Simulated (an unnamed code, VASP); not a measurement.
Two plane-wave programs on Ta3N

The input INCAR:

```
SYSTEM = Ta3N
ALGO     = Normal         ! electronic algorithm
EDIFF    = 1E-6           ! SCF threshold, eV
ENCUT    = 520            ! plane-wave cutoff, eV
GGA      = PE             ! functional
ISIF     = 2              ! what is computed and relaxed
ISMEAR   = 0              ! smearing method
ISPIN    = 2              ! spin polarisation
LASPH    = .True.         ! aspherical terms in the spheres
LCHARG   = .False.        ! write CHGCAR
LMAXMIX  = 4              ! l up to which the mixer works
LORBIT   = 11             ! projections on sites
LREAL    = .False.        ! projectors in reciprocal space
LWAVE    = .False.        ! write WAVECAR
MAGMOM   = 1 1 1 0        ! initial moments
NBANDS   = 31             ! bands
NELM     = 150            ! most SCF steps
PREC     = Accurate       ! precision mode
SIGMA    = 0.1            ! smearing width, eV
```

KPOINTS

```
k-points
0
Gamma
  6 6 6
  0 0 0
```

Contents of POSCAR:

```
Ta3N
1.0
    1.5371318320      0.8874634770      7.3370294506
   -1.5371318320      0.8874634770      7.3370294506
    0.0000000000     -1.7749269539      7.3370294506
Ta N
3 1
Direct
    0.7240937293      0.7240937293      0.7240937293
    0.2759062707      0.2759062707      0.2759062707
    0.5000000000      0.5000000000      0.5000000000
    0.0000000000      0.0000000000      0.0000000000
```

Input for the unnamed code:

```yaml
crystal:
  lattice:
    - [1.537131832, 0.887463477, 7.3370294506]
    - [-1.537131832, 0.887463477, 7.3370294506]
    - [0.0, -1.7749269539, 7.3370294506]
  atoms:
    - { symbol: Ta, position: [0.7240937293, 0.7240937293, 0.7240937293], spin: 1.0 }
    - { symbol: Ta, position: [0.2759062707, 0.2759062707, 0.2759062707], spin: 1.0 }
    - { symbol: Ta, position: [0.5, 0.5, 0.5], spin: 1.0 }
    - { symbol: "N", position: [0.0, 0.0, 0.0] }
basis:
  ecutwfc: 420
kpoints:
  mp_grid: { grid: [6, 6, 6] }
hamiltonian:
  xc: pbe
scf:
  occupations: { method: gaussian, width: 0.1 }
  lower_state_search: "off"
output:
  forces: true
  stress: true
  eigenvalues: true
  populations: true
magnetization:
  spin_polarized: true
```

Alike in both runs: task single point; functional PBE; k mesh 6 × 6 × 6; occupations gaussian, width 0.1 eV; collinear spin.

```csv
,VASP,unnamed code
version,VASP 6.6.1,unnamed code
potentials or method,"VASP PAW PBE potentials, release 64 (Ta_pv, N)","scalar-relativistic, plane waves, PAW"
plane-wave cutoff (eV),520,420
valence electrons in the cell,38,44
```

VASP gave:

* gap on the k mesh at the Fermi level (eV): none
* pressure (GPa): 0.2
* traceless stress, the component that is largest in VASP (GPa): -0.09
* rms of the force components (eV/Å): 0.021
* net moment per atom (μB): 0.00

Problem. Which values does the unnamed code return?

Solution. gap on the k mesh at the Fermi level (eV): none; pressure (GPa): 0.0; traceless stress, the component that is largest in VASP (GPa): -0.06; rms of the force components (eV/Å): 0.001; net moment per atom (μB): 0.00.

Atom by atom the forces differ by 0.021 eV/Å (rms over components). A gap of «none» marks a metal or a gap that the smearing closes. With one functional, cell and mesh, what is left measures potentials, basis and numerics. VASP's potentials hold 38 valence electrons a cell and the unnamed code's 44, so a difference there can come from the potentials and not from the codes. The unnamed code's warnings: seeded moment not kept.

The k mesh is coarse, so the values compare programs but aren't converged. Neither program's run includes spin-orbit coupling.

Run times:

|  | unnamed code | VASP |
| --- | --- | --- |
| wall time | 7 s | not given |
| run on | 1 thread | 1 core |
| processor | Intel Xeon Platinum 8488C (Sapphire Rapids) | Intel Xeon 6975P-C (Granite Rapids) |
| launch command | `dft run input.yaml --threads 1 --pin off --max-ram 2560MiB --backend cpu --events-out ev --progress --plain --runs-dir out` | `mpirun -np 1 vasp_std > vasp.out` |

Each run was timed once on a shared host, so it is rough. A time includes anything else that the run computed. The unnamed code was a development build. These times show the scale of the cost.
